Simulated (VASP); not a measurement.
Set up this calculation in VASP 6.6.1, as the native input.

- Task: single point
- Functional: r2SCAN
- Potentials or basis: VASP PAW PBE potentials, release 64 (Ge_d)
- Cutoff: 520 eV
- k mesh: 12 × 12 × 12
- Occupations: gaussian, width 0.03 eV
- Spin: no spin polarisation
- Dipole correction: no
- Further INCAR settings: ALGO = Normal; EDIFF = 1e-06; NBANDS = 21

Ge:

```xyz
2
Lattice="0.0000 3.0825 2.4044 3.0825 0.0000 2.4044 3.0825 3.0825 0.0000" Properties=species:S:1:pos:R:3 pbc="T T T"
Ge    3.0825    3.0825    2.4044
Ge    4.6238    4.6238    3.6065
```

This cell differs from its parent crystal: ratio of the length along z to the lengths across it x 0.78, volume and fractional coordinates fixed.

The input as run:

POSCAR

```
Ge
1.0
    0.0000000000      3.0825117962      2.4043592010
    3.0825117962      0.0000000000      2.4043592010
    3.0825117962      3.0825117962      0.0000000000
Ge
2
Direct
    0.5000000000      0.5000000000      0.5000000000
    0.7500000000      0.7500000000      0.7500000000
```

INCAR.step1

```
PREC     = Accurate       # precision mode
ENCUT    = 520            # plane-wave cutoff, eV
ISMEAR   = 0              # smearing method
SIGMA    = 0.03           # smearing width, eV
LREAL    = F              # projectors in reciprocal space
LASPH    = T              # aspherical terms in the spheres
NELM     = 80             # most SCF steps
NBANDS   = 21             # bands
GGA      = PE             # functional
ALGO     = Normal         # electronic algorithm
EDIFF    = 1E-4           # SCF threshold, eV
LWAVE    = T              # write WAVECAR
LCHARG   = F              # write CHGCAR
```

INCAR.step2

```
PREC     = Accurate       # precision mode
ENCUT    = 520            # plane-wave cutoff, eV
EDIFF    = 1E-6           # SCF threshold, eV
ISMEAR   = 0              # smearing method
SIGMA    = 0.03           # smearing width, eV
LREAL    = F              # projectors in reciprocal space
LASPH    = T              # aspherical terms in the spheres
NELM     = 80             # most SCF steps
ALGO     = Normal         # electronic algorithm
ISIF     = 2              # what is computed and relaxed
LWAVE    = F              # write WAVECAR
LCHARG   = F              # write CHGCAR
METAGGA  = R2SCAN         # meta-GGA
LMIXTAU  = T            
NBANDS   = 21             # bands
ISTART   = 1
```

KPOINTS

```
Automatic mesh
0
Gamma
  12 12 12
```

Potentials or basis: VASP PAW PBE potentials, release 64 (Ge_d).

The run is started by

```sh
$ cat potpaw_PBE.64/Ge_d/POTCAR > POTCAR
$ cp INCAR.step1 INCAR
$ mpirun -np 1 vasp_std > vasp.out
$ cp INCAR.step2 INCAR
$ mpirun -np 1 vasp_std > vasp.out
```

Results of the run:

```
Pressure               : -1.0 GPa
Band gap on the k mesh : zero (bands 14 and 15 overlap by 1.23 eV)
```

Caveat: the stress differs along the axes, from -4 to 6 GPa; the PAW data sets were made with another functional, which shifts forces and pressure a little.

It took 6.9 min on 1 thread of Intel(R) Xeon(R) Platinum 8259CL CPU @ 2.50GHz (Skylake/Cascade Lake) (shared host), peak memory 0.26 GiB.
